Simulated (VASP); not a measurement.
# Be (P4_2/mnm) in VASP: notebook, part 2 of 2

VASP 6.6.1.

**4. Electric field gradients, PBEsol (equal xx and yy strain of -2 %)**

The input, INCAR:

```
SYSTEM = Be
ALGO = Normal
EDIFF = 1E-8
ENCUT = 520
GGA = PS
GGA_COMPAT = .False.
ISIF = 2
ISMEAR = -1
LASPH = .True.
LCHARG = .False.
LEFG = .True.
LREAL = .False.
LWAVE = .False.
NBANDS = 12
NELM = 120
PREC = Accurate
SIGMA = 0.05
```

The input, KPOINTS:

```
k-points
0
Gamma
  9 9 14
  0 0 0
```

The input, POSCAR:

```
Be
1.0
    3.6718777200      0.0000000000      0.0000000000
    0.0000000000      3.6718777200      0.0000000000
    0.0000000000      0.0000000000      2.2812800000
Be
4
Direct
    0.2974080000      0.2974080000      0.0000000000
    0.7025920000      0.7025920000      0.0000000000
    0.2025920000      0.7974080000      0.5000000000
    0.7974080000      0.2025920000      0.5000000000
```

Potentials or basis: VASP PAW PBE potentials, release 64 (Be).

Launch:

```
cat potpaw_PBE.64/Be/POTCAR > POTCAR
mpirun -np 1 vasp_std > vasp.out
```

OUTCAR:

```text
SYSTEM = Be
   EDIFF = 1E-8
   ENCUT = 520
   GGA = PS
   ISIF = 2
   ISMEAR = -1
   LASPH = .True.
   LREAL = .False.
   NELM = 120
   PREC = Accurate

 ion  position               nearest neighbor table
   1  0.297  0.297  0.000-   2 2.10   3 2.19   4 2.19   3 2.19   4 2.19   3 2.19   3 2.19   4 2.19
                             4 2.19
   2  0.703  0.703  0.000-   1 2.10   3 2.19   4 2.19   3 2.19   4 2.19   4 2.19   4 2.19   3 2.19
                             3 2.19
   3  0.203  0.797  0.500-   4 2.10   2 2.19   1 2.19   1 2.19   2 2.19   1 2.19   1 2.19   2 2.19
                             2 2.19
   4  0.797  0.203  0.500-   3 2.10   2 2.19   1 2.19   1 2.19   2 2.19   2 2.19   2 2.19   1 2.19
                             1 2.19

  LATTYP: Found a simple tetragonal cell.
 ALAT       =     3.6718777200
[... 595 lines left out ...]
   1       0.142     0.142    -0.285    -1.490    -0.000     0.000
   2       0.142     0.142    -0.285    -1.490    -0.000    -0.000
   3       0.142     0.142    -0.285     1.490     0.000    -0.000
   4       0.142     0.142    -0.285     1.490     0.000    -0.000
---------------------------------------------------------------------

 Electric field gradients after diagonalization (V/A^2)
 (convention: |V_zz| > |V_xx| > |V_yy|)
----------------------------------------------------------------------
 ion       V_xx      V_yy      V_zz     asymmetry (V_yy - V_xx)/ V_zz
----------------------------------------------------------------------
   1      -1.348    -0.285     1.633       0.651
   2      -1.348    -0.285     1.633       0.651
   3      -1.348    -0.285     1.633       0.651
   4      -1.348    -0.285     1.633       0.651
----------------------------------------------------------------------

           NMR quadrupolar parameters

 Cq : quadrupolar parameter    Cq=e*Q*V_zz/h
 eta: asymmetry parameters     (V_yy - V_xx)/ V_zz
 Q  : nuclear electric quadrupole moment in mb (millibarn)
----------------------------------------------------------------------
 ion       Cq(MHz)       eta       Q (mb)
----------------------------------------------------------------------
   1       0.004       0.651       1.000
   2       0.004       0.651       1.000
   3       0.004       0.651       1.000
   4       0.004       0.651       1.000
----------------------------------------------------------------------
```

Wall time 23 s (1 thread of Intel Xeon 8481C, shared host); peak memory 0.15 GiB.

What came out:

```
Free energy                             : -15.7554 eV
Pressure                                : 4.2 GPa
Largest force                           : 0.120 eV/Å
Band gap on the k mesh                  : zero (bands 4 and 5 overlap by 1.90 eV)
Largest electric field gradient by atom : Be +1.6 V/Å²
```

Forces in eV/Å, atoms in the order of the input:
```
Be  -0.085 -0.085  0.000
Be   0.085  0.085  0.000
Be   0.085 -0.085  0.000
Be  -0.085  0.085  0.000
```

Electric field gradients, principal values (V/Å²):
```tsv
atom	least	middle	greatest (by size)
1 Be	-0.285	-1.348	1.633
2 Be	-0.285	-1.348	1.633
3 Be	-0.285	-1.348	1.633
4 Be	-0.285	-1.348	1.633
```

Caveat: the cell differs from its parent crystal (equal xx and yy strain of -2 %); the cell stands under pressure; without QUAD_EFG the Cq values of the log hold for a quadrupole moment of 1 mb, not for the nuclei; the PAW data sets were made with another functional, which shifts forces and pressure a little.

**5. Electric field gradients, PBEsol (equal xx and yy strain of -2 %)**

The input, INCAR:

```
PREC = Accurate
ENCUT = 520
EDIFF = 1E-8
ISMEAR = -1
SIGMA = 0.05
LREAL = F
LASPH = T
NELM = 120
ALGO = Normal
ISIF = 2
LWAVE = F
LCHARG = F
GGA = PS
LEFG = T
NBANDS = 12
GGA_COMPAT = F
```

The input, KPOINTS:

```
regular mesh
0
Gamma
  9 9 14
```

POSCAR is that of step 4.

Potentials or basis: VASP PAW PBE potentials, release 64 (Be).

Launch:

```
cat potpaw_PBE.64/Be/POTCAR > POTCAR
mpirun -np 1 vasp_std > vasp.out
```

OUTCAR:

```text
PREC = Accurate
   ENCUT = 520
   EDIFF = 1E-8
   ISMEAR = -1
   LREAL = F
   LASPH = T
   NELM = 120
   ISIF = 2
   GGA = PS

 ion  position               nearest neighbor table
   1  0.297  0.297  0.000-   2 2.10   3 2.19   4 2.19   3 2.19   4 2.19   3 2.19   3 2.19   4 2.19
                             4 2.19
   2  0.703  0.703  0.000-   1 2.10   3 2.19   4 2.19   3 2.19   4 2.19   4 2.19   4 2.19   3 2.19
                             3 2.19
   3  0.203  0.797  0.500-   4 2.10   2 2.19   1 2.19   1 2.19   2 2.19   1 2.19   1 2.19   2 2.19
                             2 2.19
   4  0.797  0.203  0.500-   3 2.10   2 2.19   1 2.19   1 2.19   2 2.19   2 2.19   2 2.19   1 2.19
                             1 2.19

  LATTYP: Found a simple tetragonal cell.
 ALAT       =     3.6718777200
 C/A-ratio  =     0.6212843057

  Lattice vectors:

 A1 = (   3.6718777200,   0.0000000000,   0.0000000000)
 A2 = (   0.0000000000,   3.6718777200,   0.0000000000)
 A3 = (   0.0000000000,   0.0000000000,   2.2812800000)

Analysis of symmetry for initial positions (statically):
=====================================================================
 Subroutine PRICEL returns:
 Original cell was already a primitive cell.

 Routine SETGRP: Setting up the symmetry group for a
 simple tetragonal supercell.

 Subroutine GETGRP returns: Found 16 space group operations
 (whereof  8 operations were pure point group operations)
 out of a pool of 16 trial point group operations.

The static configuration has the point symmetry D_2h.
 The point group associated with its full space group is D_4h.

Analysis of symmetry for dynamics (positions and initial velocities):
=====================================================================
 Subroutine PRICEL returns:
 Original cell was already a primitive cell.

 Routine SETGRP: Setting up the symmetry group for a
 simple tetragonal supercell.

 Subroutine GETGRP returns: Found 16 space group operations
 (whereof  8 operations were pure point group operations)
 out of a pool of 16 trial point group operations.

The dynamic configuration has the point symmetry D_2h.
 The point group associated with its full space group is D_4h.

 Subroutine INISYM returns: Found 16 space group operations
 (whereof  8 operations are pure point group operations),
 and found     1 'primitive' translations

----------------------------------------------------------------------------------------

                                     Primitive cell

  volume of cell :      30.7578

  direct lattice vectors                    reciprocal lattice vectors
     3.671877720  0.000000000  0.000000000     0.272340224  0.000000000  0.000000000
     0.000000000  3.671877720  0.000000000     0.000000000  0.272340224  0.000000000
     0.000000000  0.000000000  2.281280000     0.000000000  0.000000000  0.438350400

  length of vectors
     3.671877720  3.671877720  2.281280000     0.272340224  0.272340224  0.438350400

  position of ions in fractional coordinates (direct lattice)
     0.297408000  0.297408000  0.000000000
     0.702592000  0.702592000  0.000000000
     0.202592000  0.797408000  0.500000000
[... 108 lines left out ...]
   IVDW    =     0    specifies the selected vdW correction
   LEPSILON=     F    determine dielectric tensor
   LRPA    =     F    only Hartree local field effects (RPA)
 non-spin polarized calculation
  energy-cutoff  :      520.00
  volume of cell :       30.76
 maximum number of plane-waves:       852
 NGX is ok and might be reduce to    28

 number of electron       8.0000000 magnetization

 Free energy of the ion-electron system (eV)
  ---------------------------------------------------
  ext. energy  EPLUGINS =         0.00000000
  ---------------------------------------------------
  free energy    TOTEN  =       -15.75542883 eV

  energy without entropy =      -15.75219888  energy(sigma->0) =      -15.75381386

 E-fermi :   7.0931     XC(G=0): -10.6981

 val. band max:        7.0789181698   @ k =   0.1111   0.0000   0.5000
 cond. band min:       7.1321674306   @ k =   0.1111   0.0000   0.0714
 fundamental gap:      0.0532492609
 Fermi energy:         7.0930625184

 k-point     1 :       0.0000    0.0000    0.0000
  band No.  band energies     occupation
      1      -4.2501      2.00000
      2       2.0837      2.00000
      3       2.6402      2.00000
      4       6.3082      2.00000
      5       6.3082      2.00000
      6      12.3825      0.00000
      7      12.3825      0.00000
      8      14.8513      0.00000
      9      15.9516      0.00000
     10      18.1200      0.00000
     11      23.2943      0.00000
     12      23.2943      0.00000
[... 331 lines left out ...]
 k-point    24 :       0.4444    0.1111    0.0714
  band No.  band energies     occupation
      1      -2.4428      2.00000
      2      -1.5481      2.00000
      3       3.5513      2.00000
      4       4.4300      2.00000
      5       9.5167      0.00000
      6       9.9750      0.00000
      7      15.5010      0.00000
      8      17.1700      0.00000
      9      17.9174      0.00000
     10      18.3729      0.00000
     11      22.7733      0.00000
     12      23.6626      0.00000

 [... further k-points ...]

------------------------ aborting loop because EDIFF is reached ----------------------------------------

  FORCE on cell =-STRESS in cart. coord.  units (eV):
  Direction    XX          YY          ZZ          XY          YZ          ZX
  --------------------------------------------------------------------------------------
  -------------------------------------------------------------------------------------
  Total        1.0809815      1.0809815      0.2731504     -0.0000000      0.0000000      0.0000000
  in kB       56.3084849     56.3084849     14.2284433     -0.0000000      0.0000000      0.0000000
  external PRESSURE =      42.2818044 kB  Pullay stress =       0.0000000 kB

 VOLUME and BASIS-vectors are now :
 -----------------------------------------------------------------------------
  energy-cutoff  :      520.00
  volume of cell :       30.76
      direct lattice vectors                 reciprocal lattice vectors
     3.671877720  0.000000000  0.000000000     0.272340224  0.000000000  0.000000000
     0.000000000  3.671877720  0.000000000     0.000000000  0.272340224  0.000000000
     0.000000000  0.000000000  2.281280000     0.000000000  0.000000000  0.438350400

 POSITION                                       TOTAL-FORCE (eV/Angst)
 -----------------------------------------------------------------------------------
      1.09205      1.09205      0.00000        -0.084737     -0.084737      0.000000
      2.57983      2.57983      0.00000         0.084737      0.084737      0.000000
      0.74389      2.92798      1.14064         0.084737     -0.084737      0.000000
      2.92798      0.74389      1.14064        -0.084737      0.084737      0.000000
 -----------------------------------------------------------------------------------
    total drift:                                0.000000      0.000000     -0.000000

  FREE ENERGIE OF THE ION-ELECTRON SYSTEM (eV)
  ---------------------------------------------------
  free  energy   TOTEN  =       -15.7554288316 eV

  energy  without entropy=      -15.7521988785  energy(sigma->0) =      -15.75381386

 Electric field gradients (V/A^2)
---------------------------------------------------------------------
 ion       V_xx      V_yy      V_zz      V_xy      V_xz      V_yz
---------------------------------------------------------------------
   1       0.142     0.142    -0.285    -1.490    -0.000     0.000
   2       0.142     0.142    -0.285    -1.490    -0.000    -0.000
   3       0.142     0.142    -0.285     1.490     0.000    -0.000
   4       0.142     0.142    -0.285     1.490     0.000    -0.000
---------------------------------------------------------------------

 Electric field gradients after diagonalization (V/A^2)
 (convention: |V_zz| > |V_xx| > |V_yy|)
----------------------------------------------------------------------
 ion       V_xx      V_yy      V_zz     asymmetry (V_yy - V_xx)/ V_zz
----------------------------------------------------------------------
   1      -1.348    -0.285     1.633       0.651
   2      -1.348    -0.285     1.633       0.651
   3      -1.348    -0.285     1.633       0.651
   4      -1.348    -0.285     1.633       0.651
----------------------------------------------------------------------

           NMR quadrupolar parameters

 Cq : quadrupolar parameter    Cq=e*Q*V_zz/h
 eta: asymmetry parameters     (V_yy - V_xx)/ V_zz
 Q  : nuclear electric quadrupole moment in mb (millibarn)
----------------------------------------------------------------------
 ion       Cq(MHz)       eta       Q (mb)
----------------------------------------------------------------------
   1       0.004       0.651       1.000
   2       0.004       0.651       1.000
   3       0.004       0.651       1.000
   4       0.004       0.651       1.000
----------------------------------------------------------------------
```

OSZICAR:

```text
N       E                     dE             d eps       ncg     rms          rms(c)
DAV:   1     0.541636365390E-01    0.54164E-01   -0.33931E+03  2880   0.565E+02
DAV:   2    -0.154644901411E+02   -0.15519E+02   -0.14987E+02  3792   0.101E+02
DAV:   3    -0.158367067184E+02   -0.37222E+00   -0.36587E+00  3892   0.107E+01
DAV:   4    -0.158381456947E+02   -0.14390E-02   -0.14386E-02  3516   0.734E-01
DAV:   5    -0.158381498157E+02   -0.41210E-05   -0.41210E-05  3824   0.328E-02    0.185E+00
DAV:   6    -0.157789907219E+02    0.59159E-01   -0.13807E-02  3400   0.903E-01    0.112E+00
DAV:   7    -0.157554656550E+02    0.23525E-01   -0.19995E-02  3380   0.923E-01    0.874E-02
DAV:   8    -0.157554295635E+02    0.36092E-04   -0.69051E-04  3636   0.155E-01    0.144E-02
DAV:   9    -0.157554284383E+02    0.11251E-05   -0.28931E-06  4260   0.123E-02    0.427E-03
DAV:  10    -0.157554287822E+02   -0.34388E-06   -0.10053E-07  3568   0.175E-03    0.625E-04
DAV:  11    -0.157554288345E+02   -0.52328E-07   -0.69336E-09  2840   0.445E-04    0.107E-04
DAV:  12    -0.157554288316E+02    0.29462E-08   -0.57287E-10  2136   0.181E-04
   1 F= -.15755429E+02 E0= -.15753814E+02  d E =-.322995E-02
```

stdout:

```text
POSCAR found type information on POSCAR Be
 POSCAR found :  1 types and       4 ions
 scaLAPACK will be used
 -----------------------------------------------------------------------------
|                                                                             |
|                                                                             |
|     You enforced a specific xc type in the INCAR file but a different       |
|     I HOPE YOU KNOW WHAT YOU ARE DOING!                                     |
|                                                                             |
 -----------------------------------------------------------------------------

 LDA part: xc-table for (Slater+PW92), standard interpolation
 POSCAR, INCAR and KPOINTS ok, starting setup
 FFT: planning ... GRIDC
 FFT: planning ... GRID_SOFT
 FFT: planning ... GRID
 WAVECAR not read
 entering main loop
ion   1

ion   2

ion   3

ion   4
```

It took 31 s on 1 thread of Intel Xeon 8481C, shared host; peak memory 0.16 GiB.

Results:

| Quantity | Value |
| --- | --- |
| Free energy | -15.7554 eV |
| Pressure | 4.2 GPa |
| Largest force | 0.120 eV/Å |
| Band gap on the k mesh | zero (bands 4 and 5 overlap by 1.90 eV) |
| Largest electric field gradient by atom | Be +1.6 V/Å² |

Forces on the atoms (eV/Å):
```
Be  -0.085 -0.085  0.000
Be   0.085  0.085  0.000
Be   0.085 -0.085  0.000
Be  -0.085  0.085  0.000
```

Levels at points of the mesh, in eV from the Fermi level:
| k point | band 2 | band 3 | band 4 | band 5 | band 6 | band 7 |
| --- | --- | --- | --- | --- | --- | --- |
| (0.00, 0.00, 0.00) | -5.01 | -4.45 | -0.78 | -0.78 | 5.29 | 5.29 |
| (0.00, 0.00, 0.50) | -6.05 | 1.11 | 1.11 | 1.78 | 1.78 | 2.56 |

Electric field gradients, principal values (V/Å²):
| atom | least | middle | greatest (by size) |
| --- | --- | --- | --- |
| 1 Be | -0.285 | -1.348 | 1.633 |
| 2 Be | -0.285 | -1.348 | 1.633 |
| 3 Be | -0.285 | -1.348 | 1.633 |
| 4 Be | -0.285 | -1.348 | 1.633 |

Caveat: the cell differs from its parent crystal (equal xx and yy strain of -2 %); the cell stands under pressure; without QUAD_EFG the Cq values of the log hold for a quadrupole moment of 1 mb, not for the nuclei; the PAW data sets were made with another functional, which shifts forces and pressure a little.

**6. Overview**

| cell | gap on the mesh (eV) | pressure (GPa) | largest force (eV/Å) |
| --- | --- | --- | --- |
| a = 3.747, b = 3.747, c = 2.350 Å, 4 atoms | none | -4.2 | 0.10 |
| a = 3.747, b = 3.747, c = 2.236 Å, 4 atoms | none | 1.9 | 0.07 |
| a = 3.672, b = 3.672, c = 2.281 Å, 4 atoms | none | 4.2 | 0.12 |

Alike in all rows: task electric field gradients; level PBEsol; potentials or basis VASP PAW PBE potentials, release 64 (Be); no spin polarisation; k mesh 9 × 9 × 14; cutoff (eV) 520; smearing fermi-dirac 0.05 eV.

Caveats: the PAW data sets were made with another functional, which shifts forces and pressure a little; the stress differs along the axes, from -8 to -2 GPa (at least some runs); the cell stands under pressure (at least some runs).

Total energies depend on the potentials used, so only differences within one code and one set of settings carry meaning.

The gap in the log of VASP goes by the Fermi energy; the results here count the filled bands.